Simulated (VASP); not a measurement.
Set up this calculation in VASP 6.6.1, as the native input.

```yaml
Task: single point
Functional: LDA
Potentials_or_basis: VASP PAW LDA potentials, release 64 (Al, O)
Cutoff: 600 eV
k_mesh: 5 × 5 × 5
Occupations: gaussian, width 0.01 eV
Spin: no spin polarisation
Dipole_correction: no
Further_INCAR_settings: ALGO = Normal; EDIFF = 1e-06; NBANDS = 20
```

The structure of Al2O3 lies in POSCAR:

```
Al2O3
1.0
    1.5008430000      0.8665120000      5.7667140000
   -1.5008430000      0.8665120000      5.7667140000
    0.0000000000     -1.7330250000      5.7667140000
Al O
2 3
Direct
    0.8177310714      0.8002889425      0.8009207180
    0.3126852179      0.3231079830      0.2966163176
    0.9688953769      0.9729939568      0.9745649534
    0.3821061222      0.4407750702      0.4261542850
    0.2041747347      0.1532457871      0.2099083161
```

The input as run:

INCAR

```
SYSTEM = Al2O3
  ALGO = Normal
  EDIFF = 1E-6
  ENCUT = 600
  GGA_COMPAT = .FALSE.
  ISIF = 2
  ISMEAR = 0
  LASPH = .TRUE.
  LCHARG = .TRUE.
  LELF = .TRUE.
  LREAL = .FALSE.
  LVHAR = .TRUE.
  LWAVE = .FALSE.
  NBANDS = 20
  NELM = 120
  PREC = Accurate
  SIGMA = 0.01
```

KPOINTS

```
k-points
0
G
  5 5 5
  0 0 0
```

Potentials or basis: VASP PAW LDA potentials, release 64 (Al, O).

Run with:

```bash
$ cat potpaw_LDA.64/Al/POTCAR potpaw_LDA.64/O/POTCAR > POTCAR
$ mpirun -np 1 vasp_std > vasp.out
```

It gave:

| Item | Value |
| --- | --- |
| Pressure | -0.4 GPa |
| Largest force | 1.455 eV/Å |
| Band gap on the k mesh | 4.10 eV |

Caveat: the k points lie up to 0.49 Å⁻¹ apart; forces of over 1 eV/Å act on the atoms, so gaps and moduli don't describe the material at rest.

It took 2.3 min on 1 thread of Intel Xeon 8481C, with other jobs on the host, peak memory 0.27 GiB.
